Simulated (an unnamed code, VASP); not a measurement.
# Ga3As2N: VASP beside the unnamed code

The input POSCAR:

```
Ga3As2N
1.0
   -1.8748338316      1.8748338316      7.8363184360
    1.8748338316     -1.8748338316      7.8363184360
    1.8748338316      1.8748338316     -7.8363184360
N Ga As
1 3 2
Direct
    0.0000000000      0.0000000000      0.0000000000
    0.5607382796      0.0607382796      0.5000000000
    0.2500000000      0.7500000000      0.5000000000
    0.9392617204      0.4392617204      0.5000000000
    0.6556808659      0.6556808659      0.0000000000
    0.3443191341      0.3443191341      0.0000000000
```

The input INCAR.step1:

```
SYSTEM = Ga3As2N
PREC     = Accurate       ! precision mode
ENCUT    = 660            ! plane-wave cutoff, eV
ISMEAR   = -1             ! smearing method
SIGMA    = 0.02           ! smearing width, eV
LREAL    = .False.        ! projectors in reciprocal space
LASPH    = .True.         ! aspherical terms in the spheres
NELM     = 120            ! most SCF steps
NBANDS   = 36             ! bands
GGA      = PE             ! functional
ALGO     = Normal         ! electronic algorithm
EDIFF    = 1E-5           ! SCF threshold, eV
LWAVE    = .True.         ! write WAVECAR
LCHARG   = .False.        ! write CHGCAR
GGA_COMPAT= .False.
```

Contents of INCAR.step2:

```
SYSTEM = Ga3As2N
PREC     = Accurate       ! precision mode
ENCUT    = 660            ! plane-wave cutoff, eV
EDIFF    = 1E-6           ! SCF threshold, eV
ISMEAR   = -1             ! smearing method
SIGMA    = 0.02           ! smearing width, eV
LREAL    = .False.        ! projectors in reciprocal space
LASPH    = .True.         ! aspherical terms in the spheres
NELM     = 120            ! most SCF steps
ALGO     = Normal         ! electronic algorithm
ISIF     = 2              ! what is computed and relaxed
LWAVE    = .False.        ! write WAVECAR
LCHARG   = .True.         ! write CHGCAR
METAGGA  = R2SCAN         ! meta-GGA
LMIXTAU  = .True.       
LELF     = .True.         ! ELF
LVHAR    = .True.       
NBANDS   = 36             ! bands
ISTART   = 1            
GGA_COMPAT= .False.
```

The input KPOINTS:

```
Automatic mesh
0
Gamma
  10 10 10
  0 0 0
```

Input for the unnamed code:

```yaml
crystal:
  lattice:
    - [-1.8748338316, 1.8748338316, 7.836318436]
    - [1.8748338316, -1.8748338316, 7.836318436]
    - [1.8748338316, 1.8748338316, -7.836318436]
  atoms:
    - { symbol: "N", position: [0.0, 0.0, 0.0] }
    - { symbol: Ga, position: [0.5607382796, 0.0607382796, 0.5] }
    - { symbol: As, position: [0.6556808659, 0.6556808659, 0.0] }
    - { symbol: Ga, position: [0.25, 0.75, 0.5] }
    - { symbol: As, position: [0.3443191341, 0.3443191341, 0.0] }
    - { symbol: Ga, position: [0.9392617204, 0.4392617204, 0.5] }
kpoints:
  mp_grid: { grid: [10, 10, 10] }
  band_path:
    path:
      - [0.0, 0.0, 0.0]
      - [0.0, 0.0, 0.5]
      - [0.25, 0.25, 0.25]
      - [0.0, 0.5, 0.0]
      - [0.5, 0.5, -0.5]
      - [0.2643100589, 0.7356899411, -0.2643100589]
      - [-0.2643100589, 0.2643100589, 0.2643100589]
      - [-0.0286201178, 0.0286201178, 0.5]
      - [0.5, 0.5, -0.0286201178]
      - [0.05, 0.05, -0.05]
    npoints: 1
hamiltonian:
  xc: r2scan
scf:
  occupations: { method: fermi_dirac, width: 0.02 }
  n_extra_bands: 5
output:
  forces: true
  stress: true
  eigenvalues: true
```

Alike in both runs: task single point; functional r2SCAN; k mesh 10 × 10 × 10; occupations fermi-dirac, width 0.02 eV; no spin polarisation.

```csv
,VASP,unnamed code
version,VASP 6.6.1,unnamed code
potentials or method,"VASP PAW PBE potentials, release 64 (N, Ga_d, As)","plane waves, PAW"
plane-wave cutoff (eV),660,500
valence electrons in the cell,54,74
```

|  | VASP | unnamed code | unnamed code less VASP |
| --- | --- | --- | --- |
| pressure (GPa) | 0.2 | 0.0 | -0.21 |
| rms of the force components (eV/Å) | 0.005 | 0.001 | -0.0036 |

VASP's potentials were made for PBE, not for r2SCAN. VASP's potentials hold 54 valence electrons a cell and the unnamed code's 74, so a difference there can come from the potentials and not from the codes.

Run times:

- unnamed code: 37 s of wall time on 4 threads of an Arm Neoverse V1, started by `dft run input.yaml --threads 4 --pin off --max-ram 6451MiB --backend cpu --events-out ev --progress --plain --runs-dir out`.

Each run was timed once on a shared host, so it is rough. A time includes anything else that the run computed. The unnamed code was a development build.
